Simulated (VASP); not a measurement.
# CmF3 (Fm-3m) in VASP: electric field gradients with PBEsol

Aim: the electric field gradients of CmF3 with PBEsol.

Program: VASP 6.6.1. These are calculated values, not measurements. Logs are shortened: lines on timing, memory, paths and dates and some standing lists are left out, and cuts for length are marked.

### 1 The cell of the first run

Symmetry: Fm-3m, No. 225, cubic system. Conventional cell: a = 5.672 Å, b = 5.672 Å, c = 5.672 Å, α = 90.00°, β = 90.00°, γ = 90.00°. Cm (site symmetry m-3m) has 14 F at 2.46 to 2.84 Å within 3.2 Å. Within 3.2 Å of F (site symmetry m-3m) lie 8 F at 2.46 Å and 6 Cm at 2.84 Å. F (site symmetry -43m) has 4 Cm at 2.46 Å and 10 F at 2.46 to 2.84 Å within 3.2 Å.

### 2 Electric field gradients, PBEsol, collinear spin

File INCAR:

```
PREC = Accurate
ENCUT = 520
EDIFF = 1E-8
ISMEAR = 0
SIGMA = 0.05
LREAL = False
LASPH = True
NELM = 150
ALGO = Fast
ISIF = 2
LWAVE = False
LCHARG = False
ISPIN = 2
MAGMOM = 7.16 0 0 0
LORBIT = 11
LMAXMIX = 6
GGA = PS
LEFG = True
NBANDS = 32
```

File KPOINTS:

```
regular mesh
0
Gamma
  12 12 12
```

File POSCAR:

```
CmF3
1.0
    0.0000000000      2.8362210424      2.8362210424
    2.8362210424      0.0000000000      2.8362210424
    2.8362210424      2.8362210424      0.0000000000
Cm F
1 3
Direct
    0.0000000000      0.0000000000      0.0000000000
    0.5000000000      0.5000000000      0.5000000000
    0.2500000000      0.2500000000      0.2500000000
    0.7500000000      0.7500000000      0.7500000000
```

Potentials or basis: VASP PAW PBE potentials, release 64 (Cm, F).

Launch:

```console
$ cat potpaw_PBE.64/Cm/POTCAR potpaw_PBE.64/F/POTCAR > POTCAR
$ mpirun -np 1 vasp_std > vasp.out
```

OUTCAR:

```text
PREC = Accurate
   ENCUT = 520
   EDIFF = 1E-8
   ISMEAR = 0
   LREAL = False
   LASPH = True
   NELM = 150
   ISIF = 2
   ISPIN = 2
   LORBIT = 11
   GGA = PS

 ion  position               nearest neighbor table
   1  0.000  0.000  0.000-   4 2.46   4 2.46   4 2.46   3 2.46   4 2.46   3 2.46   3 2.46   3 2.46

   2  0.500  0.500  0.500-
   3  0.250  0.250  0.250-   1 2.46   1 2.46   1 2.46   1 2.46
   4  0.750  0.750  0.750-   1 2.46   1 2.46   1 2.46   1 2.46

  LATTYP: Found a face centered cubic cell.
 ALAT       =     5.6724420848

  Lattice vectors:

 A1 = (   0.0000000000,   2.8362210424,   2.8362210424)
 A2 = (   2.8362210424,   0.0000000000,   2.8362210424)
 A3 = (   2.8362210424,   2.8362210424,   0.0000000000)

Analysis of symmetry for initial positions (statically):
=====================================================================
 Subroutine PRICEL returns:
 Original cell was already a primitive cell.

 Routine SETGRP: Setting up the symmetry group for a
 face centered cubic supercell.

 Subroutine GETGRP returns: Found 48 space group operations
 (whereof 48 operations were pure point group operations)
 out of a pool of 48 trial point group operations.

The static configuration has the point symmetry O_h .

Analysis of symmetry for dynamics (positions and initial velocities):
=====================================================================
 Subroutine PRICEL returns:
 Original cell was already a primitive cell.

 Routine SETGRP: Setting up the symmetry group for a
 face centered cubic supercell.

 Subroutine GETGRP returns: Found 48 space group operations
 (whereof 48 operations were pure point group operations)
 out of a pool of 48 trial point group operations.

The dynamic configuration has the point symmetry O_h .

Analysis of structural, dynamic, and magnetic symmetry:
=====================================================================
 Subroutine PRICEL returns:
 Original cell was already a primitive cell.

 Routine SETGRP: Setting up the symmetry group for a
 face centered cubic supercell.

 Subroutine GETGRP returns: Found 48 space group operations
 (whereof 48 operations were pure point group operations)
 out of a pool of 48 trial point group operations.

The overall configuration has the point symmetry O_h .

 Subroutine INISYM returns: Found 48 space group operations
 (whereof 48 operations are pure point group operations),
 and found     1 'primitive' translations

----------------------------------------------------------------------------------------

                                     Primitive cell

  volume of cell :      45.6300

  direct lattice vectors                    reciprocal lattice vectors
     0.000000000  2.836221042  2.836221042    -0.176290914  0.176290914  0.176290914
     2.836221042  0.000000000  2.836221042     0.176290914 -0.176290914  0.176290914
     2.836221042  2.836221042  0.000000000     0.176290914  0.176290914 -0.176290914

  length of vectors
     4.011022264  4.011022264  4.011022264     0.305344820  0.305344820  0.305344820

  position of ions in fractional coordinates (direct lattice)
     0.000000000  0.000000000  0.000000000
     0.500000000  0.500000000  0.500000000
     0.250000000  0.250000000  0.250000000
     0.750000000  0.750000000  0.750000000

  ion indices of the primitive-cell ions
   primitive index   ion index
                 1           1
                 2           2
                 3           3
                 4           4

----------------------------------------------------------------------------------------

 KPOINTS: regular mesh

Automatic generation of k-mesh.
 Grid dimensions read from file:
 generate k-points for:   12   12   12

 Generating k-lattice:

  Cartesian coordinates                     Fractional coordinates (reciprocal lattice)
    -0.014690910  0.014690910  0.014690910     0.083333333  0.000000000  0.000000000
     0.014690910 -0.014690910  0.014690910     0.000000000  0.083333333  0.000000000
     0.014690910  0.014690910 -0.014690910     0.000000000  0.000000000  0.083333333

  Length of vectors
     0.025445402  0.025445402  0.025445402

  Shift w.r.t. Gamma in fractional coordinates (k-lattice)
     0.000000000  0.000000000  0.000000000

 Subroutine IBZKPT returns following result:
 ===========================================

 Found     72 irreducible k-points:

 Following reciprocal coordinates:
            Coordinates               Weight
  0.000000  0.000000  0.000000      1.000000
  0.083333  0.000000  0.000000      8.000000
  0.166667  0.000000  0.000000      8.000000
  0.250000  0.000000  0.000000      8.000000
  0.333333  0.000000  0.000000      8.000000
  0.416667  0.000000  0.000000      8.000000
[... 16 lines left out ...]
  0.500000  0.166667  0.000000     24.000000
 -0.416667  0.166667  0.000000     24.000000
 [... further k-points ...]
   k-points           NKPTS =     72   k-points in BZ     NKDIM =     72   number of bands    NBANDS=     32
   number of dos      NEDOS =    301   number of ions     NIONS =      4
   total plane-waves  NPLWV =  27000
   dimension x,y,z NGX =    30 NGY =   30 NGZ =   30
   dimension x,y,z NGXF=    60 NGYF=   60 NGZF=   60
   ions per type =               1   3
   NGX,Y,Z   is equivalent  to a cutoff of  12.43, 12.43, 12.43 a.u.
   NGXF,Y,Z  is equivalent  to a cutoff of  24.87, 24.87, 24.87 a.u.
 SYSTEM =  unknown system
   PREC   = accura    normal or accurate (medium, high low for compatibility)
   ISTART =      0    job   : 0-new  1-cont  2-samecut
   ICHARG =      2    charge: 1-file 2-atom 10-const
   ISPIN  =      2    spin polarized calculation?
   LNONCOLLINEAR =      F non collinear calculations
   LSORBIT =      F    spin-orbit coupling
   LASPH  =      T    aspherical Exc in radial PAW
   ENCUT  =  520.0 eV  38.22 Ry    6.18 a.u.   7.46  7.46  7.46*2*pi/ulx,y,z
   NELM   =    150;   NELMIN=  2; NELMDL= -5     # of ELM steps
   EDIFF  = 0.1E-07   stopping-criterion for ELM
   LREAL  =      F    real-space projection
   EDIFFG = 0.1E-06   stopping-criterion for IOM
   NSW    =      0    number of steps for IOM
   IBRION =     -1    ionic relax: 0-MD 1-quasi-New 2-CG
   NFREE  =      0    steps in history (QN), initial steepest desc. (CG)
   ISIF   =      2    stress and relaxation
   ISYM   =      2    0-nonsym 1-usesym 2-fastsym
   POTIM  = 0.5000    time-step for ionic-motion
   TEBEG  =    0.0;   TEEND  =   0.0 temperature during run
   PSTRESS=    0.0 pullay stress
   NELECT =      39.0000    total number of electrons
   NUPDOWN=      -1.0000    fix difference up-down
   EMIN   =  10.00;   EMAX   =-10.00  energy-range for DOS
   EFERMI =   0.00;   METHOD = LEGACY
   ISMEAR =     0;   SIGMA  =   0.05  broadening in eV -4-tet -1-fermi 0-gaus
   EFERMI_NEDOS =   21; number of points for ismear=-14 and -15
   IALGO  =     68    algorithm
   IMIX   =      4    mixing-type and parameters
     AMIX     =   0.40;   BMIX     =  1.00
     AMIX_MAG =   1.60;   BMIX_MAG =  1.00
  volume/ion in A,a.u.               =      11.41        76.98
  Fermi-wavevector in a.u.,A,eV,Ry     =   1.553625  2.935926 32.841085  2.413752
  Thomas-Fermi vector in A             =   2.657829
   LORBIT       =     11    0 simple, 1 ext, 2 COOP (PROOUT), +10 PAW based schemes
   GGA     = PS    functional components
   LHFCALC =     F    Hartree Fock is set to
   AEXX    =    0.0000 exact exchange contribution
   IVDW    =     0    specifies the selected vdW correction
   LEPSILON=     F    determine dielectric tensor
   LRPA    =     F    only Hartree local field effects (RPA)
 spin polarized calculation
 RMM-DIIS sequential band-by-band and
 Gauss-broadening in eV      SIGMA  =   0.05
  energy-cutoff  :      520.00
  volume of cell :       45.63
 maximum number of plane-waves:      1247
 NGX is ok and might be reduce to    30
   NGX = 15   NGY = 15   NGZ = 15

 number of electron      39.0000039 magnetization       7.0000001

 Free energy of the ion-electron system (eV)
  ---------------------------------------------------
  ext. energy  EPLUGINS =         0.00000000
  ---------------------------------------------------
  free energy    TOTEN  =       -38.61796476 eV

  energy without entropy =      -38.61796476  energy(sigma->0) =      -38.61796476

 E-fermi :   6.7811     XC(G=0): -12.1945

 val. band max:        6.5576347716   @ k =   0.5000   0.5000   0.0000
 cond. band min:       9.5394279321   @ k =   0.5000   0.5000   0.0000
 fundamental gap:      2.9817931605
 Fermi energy:         6.7811168560

 spin component 1

 k-point     1 :       0.0000    0.0000    0.0000
  band No.  band energies     occupation
      1     -43.6044      1.00000
      2     -16.6964      1.00000
      3     -15.7968      1.00000
      4     -13.7983      1.00000
      5     -13.3039      1.00000
      6     -13.3039      1.00000
[... 805 lines left out ...]
     30      19.8465      0.00000
     31      22.6921      0.00000

 [... further k-points ...]

 spin component 2

 k-point     1 :       0.0000    0.0000    0.0000
  band No.  band energies     occupation
      1     -39.8978      1.00000
      2     -16.6281      1.00000
      3     -15.7576      1.00000
      4     -13.7812      1.00000
      5     -10.6340      1.00000
      6     -10.6340      1.00000
[... 805 lines left out ...]
     30      20.5411      0.00000
     31      23.4169      0.00000

 [... further k-points ...]

 [bands above 31 left out]

------------------------ aborting loop because EDIFF is reached ----------------------------------------

  FORCE on cell =-STRESS in cart. coord.  units (eV):
  Direction    XX          YY          ZZ          XY          YZ          ZX
  --------------------------------------------------------------------------------------
  -------------------------------------------------------------------------------------
  Total       -0.0584808     -0.0584808     -0.0584808      0.0000000      0.0000000     -0.0000000
  in kB       -2.0534022     -2.0534022     -2.0534022      0.0000000      0.0000000     -0.0000000
  external PRESSURE =      -2.0534022 kB  Pullay stress =       0.0000000 kB

 VOLUME and BASIS-vectors are now :
 -----------------------------------------------------------------------------
  energy-cutoff  :      520.00
  volume of cell :       45.63
      direct lattice vectors                 reciprocal lattice vectors
     0.000000000  2.836221042  2.836221042    -0.176290914  0.176290914  0.176290914
     2.836221042  0.000000000  2.836221042     0.176290914 -0.176290914  0.176290914
     2.836221042  2.836221042  0.000000000     0.176290914  0.176290914 -0.176290914

 POSITION                                       TOTAL-FORCE (eV/Angst)
 -----------------------------------------------------------------------------------
      0.00000      0.00000      0.00000         0.000000      0.000000     -0.000000
      2.83622      2.83622      2.83622         0.000000      0.000000     -0.000000
      1.41811      1.41811      1.41811         0.000000     -0.000000      0.000000
      4.25433      4.25433      4.25433        -0.000000     -0.000000     -0.000000
 -----------------------------------------------------------------------------------
    total drift:                                0.000000     -0.000000      0.000000

  FREE ENERGIE OF THE ION-ELECTRON SYSTEM (eV)
  ---------------------------------------------------
  free  energy   TOTEN  =       -38.6179647620 eV

  energy  without entropy=      -38.6179647620  energy(sigma->0) =      -38.61796476

 Electric field gradients (V/A^2)
---------------------------------------------------------------------
 ion       V_xx      V_yy      V_zz      V_xy      V_xz      V_yz
---------------------------------------------------------------------
   1      -0.000     0.000     0.000     0.000     0.000     0.000
   2      -0.000     0.000     0.000     0.006     0.006     0.006
   3       0.000    -0.000     0.000     0.006     0.006     0.006
   4       0.000    -0.000     0.000     0.006     0.006     0.006
---------------------------------------------------------------------

 Electric field gradients after diagonalization (V/A^2)
 (convention: |V_zz| > |V_xx| > |V_yy|)
----------------------------------------------------------------------
 ion       V_xx      V_yy      V_zz     asymmetry (V_yy - V_xx)/ V_zz
----------------------------------------------------------------------
   1      -0.000    -0.000     0.000       0.000
   2      -0.006    -0.006     0.012       0.000
   3      -0.006    -0.006     0.012       0.000
   4      -0.006    -0.006     0.012       0.000
----------------------------------------------------------------------

           NMR quadrupolar parameters

 Cq : quadrupolar parameter    Cq=e*Q*V_zz/h
 eta: asymmetry parameters     (V_yy - V_xx)/ V_zz
 Q  : nuclear electric quadrupole moment in mb (millibarn)
----------------------------------------------------------------------
 ion       Cq(MHz)       eta       Q (mb)
----------------------------------------------------------------------
   1       0.000       0.000       1.000
   2       0.000       0.000       1.000
   3       0.000       0.000       1.000
   4       0.000       0.000       1.000
----------------------------------------------------------------------

 total charge

# of ion       s       p       d       f       tot
--------------------------------------------------
    1        2.098   6.248   0.462   7.091  15.899
    2        1.737   4.341   0.000   0.000   6.078
    3        1.738   4.369   0.000   0.000   6.108
    4        1.738   4.369   0.000   0.000   6.108
--------------------------------------------------
tot          7.312  19.329   0.462   7.091  34.193

 magnetization (x)

# of ion       s       p       d       f       tot
--------------------------------------------------
    1        0.011  -0.128   0.046   6.819   6.747
    2        0.001   0.006   0.000   0.000   0.007
    3        0.001   0.014   0.000   0.000   0.016
    4        0.001   0.014   0.000   0.000   0.016
--------------------------------------------------
tot          0.015  -0.094   0.046   6.819   6.786
```

Wall time 5.5 min (1 thread of Intel Xeon Platinum 8559C (Emerald Rapids), shared host); peak memory 0.32 GiB.

What came out:

| Property | Result |
| --- | --- |
| Free energy | -38.6180 eV |
| Pressure | -0.2 GPa |
| Band gap on the k mesh | 2.98 eV |
| Net moment | 7.00 μB per cell |
| Site moments | Cm +6.75; F +0.01, +0.02 (each value once) μB |
| Largest electric field gradient by atom | under 0.05 V/Å² on every atom |
| Valence electrons inside the program's atomic spheres | Cm 15.90; F 6.08, 6.11 (each value once) |

Caveat: the magnetic or orbital state may not be the lowest; the PAW data sets were made with another functional, which shifts forces and pressure a little; spin-orbit coupling is left out, which moves the levels of the heavy elements. A k mesh can miss the band edges.
